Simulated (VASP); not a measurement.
# Cd3O2 (Cmcm) in VASP: single point with PBE

Aim: the single point of Cd3O2 with PBE.

All numbers are computed with VASP 6.6.1; they aren't measurements. Logs are shortened: lines on timing, memory, paths and dates and some standing lists are left out, and cuts for length are marked.

### 1 The cell of the first run

The typed cell holds 10 atoms: a = 3.865 Å, b = 3.865 Å, c = 13.785 Å, α = 90.00°, β = 90.00°, γ = 120.02°.

The cell was generated, and may not be a known phase.

### 2 Single point, PBE

INCAR reads:

```
SYSTEM = Cd3O2
  PREC = Accurate
  ENCUT = 600
  EDIFF = 1E-6
  ISMEAR = 0
  SIGMA = 0.2
  LREAL = .FALSE.
  LASPH = .TRUE.
  NELM = 120
  ALGO = Normal
  ISIF = 2
  LWAVE = .FALSE.
  LCHARG = .TRUE.
  GGA = PE
  LELF = .TRUE.
  LVHAR = .TRUE.
  NBANDS = 59
  GGA_COMPAT = .FALSE.
```

KPOINTS reads:

```
Automatic mesh
0
G
  5 5 2
  0 0 0
```

POSCAR reads:

```
Cd3O2
1.0
    1.9316181555     -3.3471360887      0.0000000000
    1.9316181555      3.3471360887      0.0000000000
    0.0000000000      0.0000000000     13.7846776774
Cd O
6 4
Direct
    0.1667093527      0.8332906473      0.0766242631
    0.8332906473      0.1667093527      0.5766242631
    0.4997928757      0.5002071243      0.2500000000
    0.1667093527      0.8332906473      0.4233757369
    0.5002071243      0.4997928757      0.7500000000
    0.8332906473      0.1667093527      0.9233757369
    0.1665105746      0.8334894254      0.2500000000
    0.5000000000      0.5000000000      0.0000000000
    0.8334894254      0.1665105746      0.7500000000
    0.5000000000      0.5000000000      0.5000000000
```

Potentials or basis: VASP PAW PBE potentials, release 64 (Cd, O).

On the command line:

```sh
$ cat potpaw_PBE.64/Cd/POTCAR potpaw_PBE.64/O/POTCAR > POTCAR
$ mpirun -np 1 vasp_std > vasp.out
```

OUTCAR:

```text
SYSTEM = Cd3O2
   PREC = Accurate
   ENCUT = 600
   EDIFF = 1E-6
   ISMEAR = 0
   LREAL = .FALSE.
   LASPH = .TRUE.
   NELM = 120
   ISIF = 2
   GGA = PE

 ion  position               nearest neighbor table
   1  0.167  0.833  0.077-   7 2.39   8 2.47   8 2.47   8 2.47   6 3.07   6 3.07   6 3.07   3 3.27
                             3 3.27   3 3.27
   2  0.833  0.167  0.577-   9 2.39  10 2.47  10 2.47  10 2.47   4 3.07   4 3.07   4 3.07   5 3.27
                             5 3.27   5 3.27
   3  0.500  0.500  0.250-   7 2.23   7 2.23   7 2.23   1 3.27   4 3.27   4 3.27   1 3.27   4 3.27
                             1 3.27
   4  0.167  0.833  0.423-   7 2.39  10 2.47  10 2.47  10 2.47   2 3.07   2 3.07   2 3.07   3 3.27
                             3 3.27   3 3.27
   5  0.500  0.500  0.750-   9 2.23   9 2.23   9 2.23   2 3.27   6 3.27   6 3.27   2 3.27   6 3.27
                             2 3.27
   6  0.833  0.167  0.923-   9 2.39   8 2.47   8 2.47   8 2.47   1 3.07   1 3.07   1 3.07   5 3.27
                             5 3.27   5 3.27
   7  0.167  0.833  0.250-   3 2.23   3 2.23   3 2.23   4 2.39   1 2.39
   8  0.500  0.500  0.000-   1 2.47   6 2.47   1 2.47   6 2.47   1 2.47   6 2.47
   9  0.833  0.167  0.750-   5 2.23   5 2.23   5 2.23   6 2.39   2 2.39
  10  0.500  0.500  0.500-   4 2.47   2 2.47   4 2.47   2 2.47   2 2.47   4 2.47

  LATTYP: Found a base centered orthorhombic cell.
 ALAT       =     3.8632363110
 B/A-ratio  =     1.7328145727
 C/A-ratio  =     3.5681683873

  Lattice vectors:

 A1 = (   1.9316181555,  -3.3471360887,   0.0000000000)
 A2 = (   1.9316181555,   3.3471360887,   0.0000000000)
 A3 = (   0.0000000000,   0.0000000000,  13.7846776774)

Analysis of symmetry for initial positions (statically):
=====================================================================
 Subroutine PRICEL returns:
 Original cell was already a primitive cell.

 Routine SETGRP: Setting up the symmetry group for a
 base centered orthorhombic supercell.

 Subroutine GETGRP returns: Found  8 space group operations
 (whereof  4 operations were pure point group operations)
 out of a pool of  8 trial point group operations.

The static configuration has the point symmetry C_2h.
 The point group associated with its full space group is D_2h.

Analysis of symmetry for dynamics (positions and initial velocities):
=====================================================================
 Subroutine PRICEL returns:
 Original cell was already a primitive cell.

 Routine SETGRP: Setting up the symmetry group for a
 base centered orthorhombic supercell.

 Subroutine GETGRP returns: Found  8 space group operations
 (whereof  4 operations were pure point group operations)
 out of a pool of  8 trial point group operations.

The dynamic configuration has the point symmetry C_2h.
 The point group associated with its full space group is D_2h.

 Subroutine INISYM returns: Found  8 space group operations
 (whereof  4 operations are pure point group operations),
 and found     1 'primitive' translations

----------------------------------------------------------------------------------------

                                     Primitive cell

  volume of cell :     178.2466

  direct lattice vectors                    reciprocal lattice vectors
     1.931618156 -3.347136089  0.000000000     0.258850332 -0.149381437  0.000000000
     1.931618156  3.347136089  0.000000000     0.258850332  0.149381437  0.000000000
     0.000000000  0.000000000 13.784677677     0.000000000  0.000000000  0.072544315

  length of vectors
     3.864514031  3.864514031 13.784677677     0.298861687  0.298861687  0.072544315

  position of ions in fractional coordinates (direct lattice)
     0.166709353  0.833290647  0.076624263
     0.833290647  0.166709353  0.576624263
     0.499792876  0.500207124  0.250000000
     0.166709353  0.833290647  0.423375737
     0.500207124  0.499792876  0.750000000
     0.833290647  0.166709353  0.923375737
     0.166510575  0.833489425  0.250000000
     0.500000000  0.500000000  0.000000000
     0.833489425  0.166510575  0.750000000
     0.500000000  0.500000000  0.500000000

  ion indices of the primitive-cell ions
   primitive index   ion index
                 1           1
                 2           2
                 3           3
                 4           4
                 5           5
                 6           6
                 7           7
                 8           8
                 9           9
                10          10

----------------------------------------------------------------------------------------

 KPOINTS: Automatic mesh

Automatic generation of k-mesh.
 Grid dimensions read from file:
 generate k-points for:    5    5    2

 Generating k-lattice:

  Cartesian coordinates                     Fractional coordinates (reciprocal lattice)
     0.051770066 -0.029876287  0.000000000     0.200000000 -0.000000000  0.000000000
     0.051770066  0.029876287  0.000000000    -0.000000000  0.200000000  0.000000000
     0.000000000  0.000000000  0.036272158     0.000000000  0.000000000  0.500000000

  Length of vectors
     0.059772337  0.059772337  0.036272158

  Shift w.r.t. Gamma in fractional coordinates (k-lattice)
     0.000000000  0.000000000  0.000000000

 Subroutine IBZKPT returns following result:
 ===========================================

 Found     18 irreducible k-points:

 Following reciprocal coordinates:
            Coordinates               Weight
  0.000000  0.000000  0.000000      1.000000
  0.200000 -0.000000  0.000000      4.000000
  0.400000  0.000000  0.000000      4.000000
  0.200000  0.200000  0.000000      2.000000
  0.400000  0.200000  0.000000      4.000000
 -0.400000  0.200000  0.000000      4.000000
[... 10 lines left out ...]
  0.400000  0.400000  0.500000      2.000000
 -0.400000  0.400000  0.500000      2.000000
   k-points           NKPTS =     18   k-points in BZ     NKDIM =     18   number of bands    NBANDS=     59
   number of dos      NEDOS =    301   number of ions     NIONS =     10
   total plane-waves  NPLWV = 114688
   dimension x,y,z NGX =    32 NGY =   32 NGZ =  112
   dimension x,y,z NGXF=    64 NGYF=   64 NGZF=  224
   ions per type =               6   4
   NGX,Y,Z   is equivalent  to a cutoff of  13.77, 13.77, 13.51 a.u.
   NGXF,Y,Z  is equivalent  to a cutoff of  27.53, 27.53, 27.01 a.u.
 SYSTEM =  Cd3O2
   PREC   = accura    normal or accurate (medium, high low for compatibility)
   ISTART =      0    job   : 0-new  1-cont  2-samecut
   ICHARG =      2    charge: 1-file 2-atom 10-const
   ISPIN  =      1    spin polarized calculation?
   LNONCOLLINEAR =      F non collinear calculations
   LSORBIT =      F    spin-orbit coupling
   LASPH  =      T    aspherical Exc in radial PAW
   ENCUT  =  600.0 eV  44.10 Ry    6.64 a.u.   7.72  7.72 27.53*2*pi/ulx,y,z
   NELM   =    120;   NELMIN=  2; NELMDL= -5     # of ELM steps
   EDIFF  = 0.1E-05   stopping-criterion for ELM
   LREAL  =      F    real-space projection
   EDIFFG = 0.1E-04   stopping-criterion for IOM
   NSW    =      0    number of steps for IOM
   IBRION =     -1    ionic relax: 0-MD 1-quasi-New 2-CG
   NFREE  =      0    steps in history (QN), initial steepest desc. (CG)
   ISIF   =      2    stress and relaxation
   ISYM   =      2    0-nonsym 1-usesym 2-fastsym
   POTIM  = 0.5000    time-step for ionic-motion
   TEBEG  =    0.0;   TEEND  =   0.0 temperature during run
   PSTRESS=    0.0 pullay stress
   NELECT =      96.0000    total number of electrons
   NUPDOWN=      -1.0000    fix difference up-down
   EMIN   =  10.00;   EMAX   =-10.00  energy-range for DOS
   EFERMI =   0.00;   METHOD = LEGACY
   ISMEAR =     0;   SIGMA  =   0.20  broadening in eV -4-tet -1-fermi 0-gaus
   EFERMI_NEDOS =   21; number of points for ismear=-14 and -15
   IALGO  =     38    algorithm
   IMIX   =      4    mixing-type and parameters
     AMIX     =   0.40;   BMIX     =  1.00
     AMIX_MAG =   1.60;   BMIX_MAG =  1.00
  volume/ion in A,a.u.               =      17.82       120.29
  Fermi-wavevector in a.u.,A,eV,Ry     =   1.331961  2.517041 24.138367  1.774120
  Thomas-Fermi vector in A             =   2.460932
   LORBIT       =      0    0 simple, 1 ext, 2 COOP (PROOUT), +10 PAW based schemes
   GGA     = PE    functional components
   LHFCALC =     F    Hartree Fock is set to
   AEXX    =    0.0000 exact exchange contribution
   IVDW    =     0    specifies the selected vdW correction
   LEPSILON=     F    determine dielectric tensor
   LRPA    =     F    only Hartree local field effects (RPA)
 non-spin polarized calculation
 Gauss-broadening in eV      SIGMA  =   0.20
  energy-cutoff  :      600.00
  volume of cell :      178.25
 maximum number of plane-waves:      6013
   NGX = 15   NGY = 15   NGZ = 55

 number of electron      95.9999999 magnetization

 Free energy of the ion-electron system (eV)
  ---------------------------------------------------
  ext. energy  EPLUGINS =         0.00000000
  ---------------------------------------------------
  free energy    TOTEN  =       -29.88641530 eV

  energy without entropy =      -29.83688163  energy(sigma->0) =      -29.86164847

 E-fermi :   2.4175     XC(G=0): -10.3823

 val. band max:        2.3750963324   @ k =   0.2000   0.2000   0.0000
 cond. band min:       2.5346955652   @ k =  -0.4000   0.4000   0.0000
 fundamental gap:      0.1595992328
 Fermi energy:         2.4175439644

 k-point     1 :       0.0000    0.0000    0.0000
  band No.  band energies     occupation
      1     -16.4334      2.00000
      2     -16.4272      2.00000
      3     -15.6810      2.00000
      4     -15.6754      2.00000
      5      -6.8860      2.00000
      6      -6.8858      2.00000
[... 51 lines left out ...]
     58       9.2318      0.00000
     59      10.3767      0.00000

 k-point     2 :       0.2000   -0.0000    0.0000
  band No.  band energies     occupation
      1     -16.3794      2.00000
      2     -16.3750      2.00000
      3     -15.6385      2.00000
      4     -15.6350      2.00000
      5      -6.8705      2.00000
      6      -6.8432      2.00000
[... 988 lines left out ...]
      3     -15.5704      2.00000
      4     -15.5704      2.00000
      5      -6.8134      2.00000
      6      -6.8134      2.00000
[... 51 lines left out ...]
     58       7.9681      0.00000
     59       8.9861      0.00000

------------------------ aborting loop because EDIFF is reached ----------------------------------------

  FORCE on cell =-STRESS in cart. coord.  units (eV):
  Direction    XX          YY          ZZ          XY          YZ          ZX
  --------------------------------------------------------------------------------------
  -------------------------------------------------------------------------------------
  Total        0.6912310      0.6840648      1.2014016      0.0000000      0.0000000      0.0000000
  in kB        6.2131603      6.1487466     10.7988503      0.0000000      0.0000000      0.0000000
  external PRESSURE =       7.7202524 kB  Pullay stress =       0.0000000 kB

 VOLUME and BASIS-vectors are now :
 -----------------------------------------------------------------------------
  energy-cutoff  :      600.00
  volume of cell :      178.25
      direct lattice vectors                 reciprocal lattice vectors
     1.931618156 -3.347136089  0.000000000     0.258850332 -0.149381437  0.000000000
     1.931618156  3.347136089  0.000000000     0.258850332  0.149381437  0.000000000
     0.000000000  0.000000000 13.784677677     0.000000000  0.000000000  0.072544315

 POSITION                                       TOTAL-FORCE (eV/Angst)
 -----------------------------------------------------------------------------------
      1.93162      2.23114      1.05624         0.000000      0.000925     -0.030051
      1.93162     -2.23114      7.94858         0.000000     -0.000925     -0.030051
      1.93162      0.00139      3.44617         0.000000      0.000244     -0.000000
      1.93162      2.23114      5.83610         0.000000      0.000925      0.030051
      1.93162     -0.00139     10.33851         0.000000     -0.000244     -0.000000
      1.93162     -2.23114     12.72844         0.000000     -0.000925      0.030051
      1.93162      2.23247      3.44617         0.000000     -0.000762     -0.000000
      1.93162      0.00000      0.00000         0.000000     -0.000000     -0.000000
      1.93162     -2.23247     10.33851         0.000000      0.000762     -0.000000
      1.93162      0.00000      6.89234         0.000000     -0.000000     -0.000000
 -----------------------------------------------------------------------------------
    total drift:                                0.000000     -0.000000      0.000000

  FREE ENERGIE OF THE ION-ELECTRON SYSTEM (eV)
  ---------------------------------------------------
  free  energy   TOTEN  =       -29.8864153018 eV

  energy  without entropy=      -29.8368816299  energy(sigma->0) =      -29.86164847
```

Run time: 3.9 min. Hardware: 1 thread of Intel Xeon 8259CL, shared host; peak memory 0.43 GiB.

Results:

```yaml
Free_energy: -29.8864 eV
Pressure: 0.8 GPa
Largest_force: 0.030 eV/Å
Band_gap_on_the_k_mesh: zero (bands 48 and 49 overlap by 2.39 eV)
```

Forces on the atoms (eV/Å):
```
Cd   0.000  0.001 -0.030
Cd   0.000 -0.001 -0.030
Cd   0.000  0.000  0.000
Cd   0.000  0.001  0.030
Cd   0.000  0.000  0.000
Cd   0.000 -0.001  0.030
O    0.000 -0.001  0.000
O    0.000  0.000  0.000
O    0.000  0.001  0.000
O    0.000  0.000  0.000
```

Caveat: the k points lie up to 0.38 Å⁻¹ apart, too coarse for converged energies and pressures of a metal.

The gap in the log of VASP goes by the Fermi energy; the results here count the filled bands.